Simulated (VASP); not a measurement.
BAs: relaxation of cell and atoms with r2SCAN

The system is BAs.

```xyz
4
Lattice="3.3658 0.0000 0.0000 -1.6829 2.9149 0.0000 0.0000 0.0000 8.4731" Properties=species:S:1:pos:R:3 pbc="T T T"
B     0.0000    1.9432    2.1183
B     1.6829    0.9716    6.3548
As    0.0000    1.9432    6.3548
As    1.6829    0.9716    2.1183
```

```json
{
  "Program": "VASP 6.6.1",
  "Task": "relaxation of cell and atoms",
  "Functional": "r2SCAN",
  "Potentials or basis": "VASP PAW PBE potentials, release 64 (B, As)",
  "Cutoff": "600 eV",
  "k mesh": "12 × 12 × 4",
  "Occupations": "gaussian, width 0.02 eV",
  "Spin": "no spin polarisation",
  "Dipole correction": "no",
  "Further INCAR settings": "ALGO = Normal; EDIFF = 1e-06; IBRION = 2; EDIFFG = -0.01; NSW = 80; ISIF = 3"
}
```

| Property | Result |
| --- | --- |
| Relaxed volume | 21.26 Å³/atom |
| Relaxed cell | a = 3.368 Å, b = 3.368 Å, c = 8.655 Å, α = 90.00°, β = 90.00°, γ = 120.00° |
| Space group after relaxing (to 0.1 Å) | P6_3/mmc (No. 194) |
| Energy gained by relaxing | 0.5 meV/atom |
| Ionic steps | 6 |
| Pressure after relaxing | 0.1 GPa |
| Band gap on the k mesh | 0.95 eV |

Step by step:
```
step  energy change (eV)  largest force (eV/Å)  pressure (GPa)  volume (Å³)
   1              0.0000                0.0000            0.33        83.13
   2              0.0000                0.0000           -0.27        83.65
   3             -0.0003                0.0000            0.03        83.39
   4             -0.0006                0.0000            0.03        83.56
   5             -0.0013                0.0000            0.04        84.05
   6             -0.0020                0.0000            0.06        85.03
```

Final structure:
```cif
data_structure
_symmetry_space_group_name_H-M 'P 1'
_symmetry_Int_Tables_number 1
_cell_length_a 3.3682
_cell_length_b 3.3682
_cell_length_c 8.6548
_cell_angle_alpha 90.000
_cell_angle_beta 90.000
_cell_angle_gamma 120.000
_cell_volume 85.03
loop_
_atom_site_label
_atom_site_type_symbol
_atom_site_fract_x
_atom_site_fract_y
_atom_site_fract_z
_atom_site_occupancy
B1 B 0.33333 0.66667 0.25000 1
B2 B 0.66667 0.33333 0.75000 1
As1 As 0.33333 0.66667 0.75000 1
As2 As 0.66667 0.33333 0.25000 1
```

Levels at points of the mesh, in eV from the valence-band top:
| k point | band 6 | band 7 | band 8 | band 9 | band 10 | band 11 |
| --- | --- | --- | --- | --- | --- | --- |
| (0.00, 0.00, 0.00) | -1.57 | -1.53 | -1.53 | 3.62 | 4.30 | 4.58 |
| (0.50, 0.00, 0.00) | -3.73 | -1.54 | -0.55 | 1.11 | 2.33 | 2.78 |
| (0.00, 0.00, 0.50) | -1.55 | -1.55 | -1.55 | 4.37 | 4.37 | 5.19 |
| (0.50, 0.00, 0.50) | -3.75 | -1.08 | -1.08 | 1.62 | 1.62 | 2.88 |

It took 34 min on 1 thread of Intel(R) Xeon(R) Platinum 8175M CPU @ 2.50GHz (Skylake/Cascade Lake) (shared host), peak memory 0.29 GiB.

Caveat: the PAW data sets were made with another functional, which shifts forces and pressure a little. A k mesh can miss the band edges.
